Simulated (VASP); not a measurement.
# SnO2 in VASP: a series of runs

The runs below take SnO2 through single point, with PBE.

Program: VASP 6.6.1. These are calculated values, not measurements. Logs are shortened: lines on timing, memory, paths and dates and some standing lists are left out, and cuts for length are marked.

**1. The cell of the first run**

The cell holds a slab with vacuum, 3 atoms: a = 3.189 Å, b = 3.189 Å, c = 28.534 Å, α = 90.00°, β = 90.00°, γ = 120.00°.

**2. Single point, PBE**

Contents of INCAR:

```
PREC     = Accurate       # precision mode
ENCUT    = 520            # plane-wave cutoff, eV
EDIFF    = 1E-6           # SCF threshold, eV
ISMEAR   = 0              # smearing method
SIGMA    = 0.01           # smearing width, eV
LREAL    = False          # projectors in reciprocal space
LASPH    = True           # aspherical terms in the spheres
NELM     = 120            # most SCF steps
ALGO     = Normal         # electronic algorithm
ISIF     = 2              # what is computed and relaxed
LWAVE    = False          # write WAVECAR
LCHARG   = False          # write CHGCAR
LDIPOL   = True         
IDIPOL   = 3            
DIPOL    = 0.5 0.5 0.315
GGA      = PE             # functional
ISYM     = 0            
NBANDS   = 20             # bands
GGA_COMPAT= False        
NELMDL   = -8
```

Contents of KPOINTS:

```
Automatic mesh
0
Gamma
  6 6 1
```

Contents of POSCAR:

```
SnO2
1.0
    3.1889330004      0.0000000000      0.0000000000
   -1.5944665002      2.7616969893      0.0000000000
    0.0000000000      0.0000000000     28.5336526072
Sn O
1 2
Direct
    0.0000000000      0.0000000000      0.3154170314
    0.3333333333      0.6666666667      0.3501534352
    0.6666666667      0.3333333333      0.2806806276
```

Potentials or basis: VASP PAW PBE potentials, release 64 (Sn_d, O).

The run is started by

```sh
> cat potpaw_PBE.64/Sn_d/POTCAR potpaw_PBE.64/O/POTCAR > POTCAR
> mpirun -np 1 vasp_std > vasp.out
```

OUTCAR:

```text
PREC = Accurate
   ENCUT = 520
   EDIFF = 1E-6
   ISMEAR = 0
   LREAL = False
   LASPH = True
   NELM = 120
   ISIF = 2
   GGA = PE
   ISYM = 0
   NELMDL = -8

 ion  position               nearest neighbor table
   1  0.000  0.000  0.315-   2 2.09   3 2.09   2 2.09   3 2.09   2 2.09   3 2.09
   2  0.333  0.667  0.350-   1 2.09   1 2.09   1 2.09
   3  0.667  0.333  0.281-   1 2.09   1 2.09   1 2.09

IMPORTANT INFORMATION: All symmetrisations will be switched off!
NOSYMM: (Re-)initialisation of all symmetry stuff for point group C_1.

----------------------------------------------------------------------------------------

                                     Primitive cell

  volume of cell :     251.2921

  direct lattice vectors                    reciprocal lattice vectors
     3.188933000  0.000000000  0.000000000     0.313584512  0.181048103  0.000000000
    -1.594466500  2.761696989  0.000000000     0.000000000  0.362096205  0.000000000
     0.000000000  0.000000000 28.533652607     0.000000000  0.000000000  0.035046337

  length of vectors
     3.188933000  3.188933000 28.533652607     0.362096205  0.362096205  0.035046337

  position of ions in fractional coordinates (direct lattice)
     0.000000000  0.000000000  0.315417031
     0.333333333  0.666666667  0.350153435
     0.666666667  0.333333333  0.280680628

  ion indices of the primitive-cell ions
   primitive index   ion index
                 1           1
                 2           2
                 3           3

----------------------------------------------------------------------------------------

 KPOINTS: Automatic mesh

Automatic generation of k-mesh.
 Grid dimensions read from file:
 generate k-points for:    6    6    1

 Generating k-lattice:

  Cartesian coordinates                     Fractional coordinates (reciprocal lattice)
     0.052264085  0.030174684  0.000000000     0.166666667 -0.000000000  0.000000000
     0.000000000  0.060349368  0.000000000     0.000000000  0.166666667  0.000000000
     0.000000000  0.000000000  0.035046337     0.000000000  0.000000000  1.000000000

  Length of vectors
     0.060349368  0.060349368  0.035046337

  Shift w.r.t. Gamma in fractional coordinates (k-lattice)
     0.000000000  0.000000000  0.000000000

 Subroutine IBZKPT returns following result:
 ===========================================

 Found     20 irreducible k-points:

 Following reciprocal coordinates:
            Coordinates               Weight
  0.000000  0.000000  0.000000      1.000000
  0.166667  0.000000  0.000000      2.000000
  0.000000  0.166667  0.000000      2.000000
 -0.166667  0.166667  0.000000      2.000000
  0.333333  0.000000  0.000000      2.000000
  0.000000  0.333333  0.000000      2.000000
[... 12 lines left out ...]
  0.500000 -0.166667  0.000000      2.000000
  0.333333  0.333333  0.000000      2.000000
   k-points           NKPTS =     20   k-points in BZ     NKDIM =     20   number of bands    NBANDS=     20
   number of dos      NEDOS =    301   number of ions     NIONS =      3
   total plane-waves  NPLWV = 124416
   dimension x,y,z NGX =    24 NGY =   24 NGZ =  216
   dimension x,y,z NGXF=    48 NGYF=   48 NGZF=  432
   ions per type =               1   2
   NGX,Y,Z   is equivalent  to a cutoff of  12.51, 12.51, 12.58 a.u.
   NGXF,Y,Z  is equivalent  to a cutoff of  25.02, 25.02, 25.17 a.u.
 SYSTEM =  unknown system
   PREC   = accura    normal or accurate (medium, high low for compatibility)
   ISTART =      0    job   : 0-new  1-cont  2-samecut
   ICHARG =      2    charge: 1-file 2-atom 10-const
   ISPIN  =      1    spin polarized calculation?
   LNONCOLLINEAR =      F non collinear calculations
   LSORBIT =      F    spin-orbit coupling
   LASPH  =      T    aspherical Exc in radial PAW
   ENCUT  =  520.0 eV  38.22 Ry    6.18 a.u.   5.93  5.93 53.05*2*pi/ulx,y,z
   NELM   =    120;   NELMIN=  2; NELMDL= -8     # of ELM steps
   EDIFF  = 0.1E-05   stopping-criterion for ELM
   LREAL  =      F    real-space projection
   EDIFFG = 0.1E-04   stopping-criterion for IOM
   NSW    =      0    number of steps for IOM
   IBRION =     -1    ionic relax: 0-MD 1-quasi-New 2-CG
   NFREE  =      0    steps in history (QN), initial steepest desc. (CG)
   ISIF   =      2    stress and relaxation
   ISYM   =      0    0-nonsym 1-usesym 2-fastsym
   POTIM  = 0.5000    time-step for ionic-motion
   TEBEG  =    0.0;   TEEND  =   0.0 temperature during run
   PSTRESS=    0.0 pullay stress
   NELECT =      26.0000    total number of electrons
   NUPDOWN=      -1.0000    fix difference up-down
   EMIN   =  10.00;   EMAX   =-10.00  energy-range for DOS
   EFERMI =   0.00;   METHOD = LEGACY
   ISMEAR =     0;   SIGMA  =   0.01  broadening in eV -4-tet -1-fermi 0-gaus
   EFERMI_NEDOS =   21; number of points for ismear=-14 and -15
   IALGO  =     38    algorithm
   IMIX   =      4    mixing-type and parameters
     AMIX     =   0.40;   BMIX     =  1.00
     AMIX_MAG =   1.60;   BMIX_MAG =  1.00
  volume/ion in A,a.u.               =      83.76       565.27
  Fermi-wavevector in a.u.,A,eV,Ry     =   0.768552  1.452352  8.036574  0.590672
  Thomas-Fermi vector in A             =   1.869349
   LORBIT       =      0    0 simple, 1 ext, 2 COOP (PROOUT), +10 PAW based schemes
   GGA     = PE    functional components
   LHFCALC =     F    Hartree Fock is set to
   AEXX    =    0.0000 exact exchange contribution
   IVDW    =     0    specifies the selected vdW correction
   LEPSILON=     F    determine dielectric tensor
   LRPA    =     F    only Hartree local field effects (RPA)
 non-spin polarized calculation
 Gauss-broadening in eV      SIGMA  =   0.01
  energy-cutoff  :      520.00
  volume of cell :      251.29
 maximum number of plane-waves:      6804
   NGX = 11   NGY = 11   NGZ =107

 dipolmoment           0.000000      0.000000     -0.000001 electrons x Angstroem

 number of electron      25.9999994 magnetization

 dipolmoment           0.000000      0.000000      0.000000 electrons x Angstroem

 Free energy of the ion-electron system (eV)
  ---------------------------------------------------
  ext. energy  EPLUGINS =         0.00000000
  ---------------------------------------------------
  free energy    TOTEN  =       -18.14030215 eV

  energy without entropy =      -18.14030215  energy(sigma->0) =      -18.14030215

 E-fermi :  -6.2920     XC(G=0):  -1.9950

 val. band max:       -6.3537770006   @ k =   0.5000  -0.1667   0.0000
 cond. band min:      -3.4769131944   @ k =   0.0000   0.0000   0.0000
 fundamental gap:      2.8768638062
 Fermi energy:        -6.2919993241

 k-point     1 :       0.0000    0.0000    0.0000
  band No.  band energies     occupation
      1     -26.2348      2.00000
      2     -25.9357      2.00000
      3     -25.9357      2.00000
      4     -25.7138      2.00000
      5     -25.7138      2.00000
      6     -24.2766      2.00000
[... 12 lines left out ...]
     19       2.4046      0.00000
     20       2.9167      0.00000

 k-point     2 :       0.1667    0.0000    0.0000
  band No.  band energies     occupation
      1     -26.2316      2.00000
      2     -26.0581      2.00000
      3     -25.8780      2.00000
      4     -25.7608      2.00000
      5     -25.7106      2.00000
      6     -24.0946      2.00000
[... 12 lines left out ...]
     19       2.9573      0.00000
     20       3.3448      0.00000

 k-point     3 :       0.0000    0.1667    0.0000
  band No.  band energies     occupation
      1     -26.2316      2.00000
      2     -26.0581      2.00000
      3     -25.8780      2.00000
      4     -25.7608      2.00000
      5     -25.7106      2.00000
      6     -24.0946      2.00000
[... 12 lines left out ...]
     19       2.9573      0.00000
     20       3.3448      0.00000

 k-point     4 :      -0.1667    0.1667    0.0000
  band No.  band energies     occupation
      1     -26.2316      2.00000
      2     -26.0581      2.00000
      3     -25.8780      2.00000
      4     -25.7608      2.00000
      5     -25.7106      2.00000
      6     -24.0946      2.00000
[... 12 lines left out ...]
     19       2.9573      0.00000
     20       3.3448      0.00000

 k-point     5 :       0.3333    0.0000    0.0000
  band No.  band energies     occupation
      1     -26.6630      2.00000
      2     -25.8840      2.00000
      3     -25.8265      2.00000
      4     -25.7553      2.00000
      5     -25.6358      2.00000
      6     -23.5467      2.00000
[... 12 lines left out ...]
     19       4.3336      0.00000
     20       4.6152      0.00000

 k-point     6 :       0.0000    0.3333    0.0000
  band No.  band energies     occupation
      1     -26.6630      2.00000
      2     -25.8840      2.00000
      3     -25.8265      2.00000
      4     -25.7553      2.00000
      5     -25.6358      2.00000
      6     -23.5467      2.00000
[... 12 lines left out ...]
     19       4.3336      0.00000
     20       4.6152      0.00000

 k-point     7 :      -0.3333    0.3333    0.0000
  band No.  band energies     occupation
      1     -26.6630      2.00000
      2     -25.8840      2.00000
      3     -25.8265      2.00000
      4     -25.7553      2.00000
      5     -25.6358      2.00000
      6     -23.5467      2.00000
[... 12 lines left out ...]
     19       4.3336      0.00000
     20       4.6152      0.00000
[... 185 lines left out ...]
 k-point    16 :       0.5000    0.3333    0.0000
  band No.  band energies     occupation
      1     -26.6941      2.00000
      2     -26.0573      2.00000
      3     -25.8347      2.00000
      4     -25.7245      2.00000
      5     -25.6313      2.00000
      6     -22.8544      2.00000
[... 12 lines left out ...]
     19       5.6533      0.00000
     20       5.8572      0.00000

 k-point    17 :      -0.3333    0.5000    0.0000
  band No.  band energies     occupation
      1     -26.6941      2.00000
      2     -26.0573      2.00000
      3     -25.8347      2.00000
      4     -25.7245      2.00000
      5     -25.6313      2.00000
      6     -22.8544      2.00000
[... 12 lines left out ...]
     19       5.6533      0.00000
     20       5.8572      0.00000

 k-point    18 :       0.1667    0.3333    0.0000
  band No.  band energies     occupation
      1     -26.6941      2.00000
      2     -26.0573      2.00000
      3     -25.8347      2.00000
      4     -25.7245      2.00000
      5     -25.6313      2.00000
      6     -22.8544      2.00000
[... 12 lines left out ...]
     19       5.6533      0.00000
     20       5.8572      0.00000

 k-point    19 :       0.5000   -0.1667    0.0000
  band No.  band energies     occupation
      1     -26.6941      2.00000
      2     -26.0573      2.00000
      3     -25.8347      2.00000
      4     -25.7245      2.00000
      5     -25.6313      2.00000
      6     -22.8544      2.00000
[... 12 lines left out ...]
     19       5.6533      0.00000
     20       5.8572      0.00000

 k-point    20 :       0.3333    0.3333    0.0000
  band No.  band energies     occupation
      1     -26.4444      2.00000
      2     -26.4444      2.00000
      3     -25.7396      2.00000
      4     -25.7396      2.00000
      5     -25.7144      2.00000
      6     -21.8572      2.00000
[... 12 lines left out ...]
     19       6.5933      0.00000
     20       6.5933      0.00000

------------------------ aborting loop because EDIFF is reached ----------------------------------------

 vacuum level on the upper side and lower side of the slab       (xc-potential included)        -0.007        -0.007

  FORCE on cell =-STRESS in cart. coord.  units (eV):
  Direction    XX          YY          ZZ          XY          YZ          ZX
  --------------------------------------------------------------------------------------
  -------------------------------------------------------------------------------------
  Total        2.1726956      2.1726846      1.1215893     -0.0000097     -0.0000007      0.0000010
  in kB       13.8525802     13.8525099      7.1509817     -0.0000616     -0.0000043      0.0000067
  external PRESSURE =      11.6186906 kB  Pullay stress =       0.0000000 kB

 VOLUME and BASIS-vectors are now :
 -----------------------------------------------------------------------------
  energy-cutoff  :      520.00
  volume of cell :      251.29
      direct lattice vectors                 reciprocal lattice vectors
     3.188933000  0.000000000  0.000000000     0.313584512  0.181048103  0.000000000
    -1.594466500  2.761696989  0.000000000     0.000000000  0.362096205  0.000000000
     0.000000000  0.000000000 28.533652607     0.000000000  0.000000000  0.035046337

 POSITION                                       TOTAL-FORCE (eV/Angst)
 -----------------------------------------------------------------------------------
      0.00000      0.00000      9.00000         0.000000     -0.000000     -0.000830
     -0.00000      1.84113      9.99116         0.000000     -0.000000      0.593854
      1.59447      0.92057      8.00884        -0.000000      0.000000     -0.593024
 -----------------------------------------------------------------------------------
    total drift:                                0.000001     -0.000000      0.000852

  FREE ENERGIE OF THE ION-ELECTRON SYSTEM (eV)
  ---------------------------------------------------
  free  energy   TOTEN  =       -18.1403021510 eV

  energy  without entropy=      -18.1403021510  energy(sigma->0) =      -18.14030215

 vacuum level on the upper side and lower side of the slab         1.966         1.966
```

Run time: 2.7 min. Hardware: 1 thread of Intel Xeon (Emerald Rapids), shared host; peak memory 0.39 GiB.

What came out:

| Quantity | Value |
| --- | --- |
| Free energy | -18.1403 eV |
| Largest force | 0.594 eV/Å |
| Band gap on the k mesh | 2.88 eV (least direct gap 3.50 eV) |

Forces on the atoms (eV/Å):
```
Sn   0.000  0.000 -0.001
O    0.000  0.000  0.594
O    0.000  0.000 -0.593
```

Caveat: spin-orbit coupling is left out, which moves the levels of the heavy elements.

**3. Single point, PBE**

Contents of INCAR:

```
SYSTEM = SnO2
ALGO = Normal ; DIPOL = 0.5 0.5 0.315
EDIFF = 1E-6 ; ENCUT = 520
GGA = PE ; GGA_COMPAT = .FALSE.
IDIPOL = 3 ; ISIF = 2
ISMEAR = 0 ; LASPH = .TRUE.
LCHARG = .TRUE. ; LDIPOL = .TRUE.
LELF = .TRUE. ; LREAL = .FALSE.
LVACPOTAV = .TRUE. ; LVHAR = .TRUE.
LWAVE = .FALSE. ; NBANDS = 20
NELM = 120 ; NELMDL = -8
PREC = Accurate ; SIGMA = 0.01
```

Contents of KPOINTS:

```
k-points
0
G
  2 2 1
  0 0 0
```

POSCAR is that of step 2.

Potentials or basis: VASP PAW PBE potentials, release 64 (Sn_d, O).

The run is started by

```sh
> cat potpaw_PBE.64/Sn_d/POTCAR potpaw_PBE.64/O/POTCAR > POTCAR
> mpirun -np 1 vasp_std > vasp.out
```

Wall time 45 s (1 thread of Intel Xeon 8481C, shared host); peak memory 0.32 GiB.

Results (log left out):

```yaml
Free_energy: -17.4260 eV
Largest_force: 0.191 eV/Å
Band_gap_on_the_k_mesh: 2.91 eV (least direct gap 3.45 eV)
Ionisation_potential_of_the_upper_face: 8.17 eV
```

Forces on the atoms (eV/Å):
```
Sn   0.000  0.000  0.000
O    0.000  0.000  0.191
O    0.000  0.000 -0.191
```

Levels at points of the mesh, in eV from the valence-band top:
```tsv
k point	band 9	band 10	band 11	band 12	band 13	band 14	band 15	band 16	band 17	band 18
(0.00, 0.00, 0.00)	-1.04	-1.04	-0.55	-0.55	-0.54	2.91	6.02	7.97	7.98	8.29
(0.50, 0.00, 0.00)	-4.14	-2.85	-1.04	-0.17	0.00	5.87	7.70	10.74	11.55	12.47
```

Caveat: the k points lie up to 1.14 Å⁻¹ apart; spin-orbit coupling is left out, which moves the levels of the heavy elements.

**4. Single point, PBE**

Contents of INCAR:

```
SYSTEM = SnO2
PREC     = Accurate       ! precision mode
ENCUT    = 520            ! plane-wave cutoff, eV
EDIFF    = 1E-6           ! SCF threshold, eV
ISMEAR   = 0              ! smearing method
SIGMA    = 0.01           ! smearing width, eV
LREAL    = .FALSE.        ! projectors in reciprocal space
LASPH    = .TRUE.         ! aspherical terms in the spheres
NELM     = 120            ! most SCF steps
ALGO     = Normal         ! electronic algorithm
ISIF     = 2              ! what is computed and relaxed
LWAVE    = .FALSE.        ! write WAVECAR
LCHARG   = .FALSE.        ! write CHGCAR
LDIPOL   = .TRUE.       
IDIPOL   = 3            
DIPOL    = 0.5 0.5 0.315
GGA      = PE             ! functional
NBANDS   = 20             ! bands
GGA_COMPAT= .FALSE.      
NELMDL   = -8
```

Contents of KPOINTS:

```
Automatic mesh
0
G
  6 6 1
  0 0 0
```

POSCAR is that of step 3.

The run is started by

```sh
> cat potpaw_PBE.64/Sn_d/POTCAR potpaw_PBE.64/O/POTCAR > POTCAR
> mpirun -np 1 vasp_std > vasp.out
```

Wall time 64 s (1 thread of Intel Xeon 8481C, shared host); peak memory 0.34 GiB.

The run converged. Its results:

- Free energy: -18.1403 eV
- Largest force: 0.593 eV/Å
- Band gap on the k mesh: 2.88 eV (least direct gap 3.50 eV)

Forces on the atoms (eV/Å):
```
Sn   0.000  0.000  0.000
O    0.000  0.000  0.593
O    0.000  0.000 -0.593
```

Levels at points of the mesh, in eV from the valence-band top:
```
           k point  band 10  band 11  band 12  band 13  band 14  band 15  band 16  band 17
(0.00, 0.00, 0.00)    -1.20    -0.71    -0.71    -0.62     2.88     5.99     8.11     8.12
(0.50, 0.00, 0.00)    -2.98    -1.15    -0.33    -0.10     5.80     7.68    10.68    11.61
```

Caveat: spin-orbit coupling is left out, which moves the levels of the heavy elements.
